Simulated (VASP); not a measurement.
Runs of VASP 6.6.1 on BePd. The structure is that of space group Pm-3m (No. 221), or close to it. The cells are those of the table. 

| cell | gap on the mesh (eV) | pressure (GPa) |
| --- | --- | --- |
| a = 2.813 Å, angles 89.4°, 2 atoms | none | -7.3 |
| a = 2.832 Å, 2 atoms | none | -10.6 |
| a = 2.813 Å, angles 90.6°, 2 atoms | none | -7.3 |
| a = 2.757, b = 2.757, c = 2.813 Å, 2 atoms | none | 0.2 |
| a = 2.868 Å, 2 atoms | none | (a) |

Alike in all rows: task electric field gradients; level LDA; potentials or basis VASP PAW LDA potentials, release 64 (Be, Pd); no spin polarisation; k mesh 12 × 12 × 12; cutoff (eV) 520; smearing fermi-dirac 0.08 eV.

Task: Estimate the missing entries.

Result: (a) -15.9.

Caveats: the cell stands under tension (at least some runs).

A k mesh can miss the band edges, and the runs leave out spin-orbit coupling on Pd.

A gap of «none» marks levels without a gap at the run's occupations.

Time and hardware: 5 timed runs behind this (inputs of 2 atoms) took 13 to 46 s of wall time each (median 33 s), on one MPI rank of Intel Xeon (Emerald Rapids) or Intel Xeon 8481C. Launch command: `mpirun -np 1 vasp_std > vasp.out`. The hosts were shared with other jobs, which can slow a run.
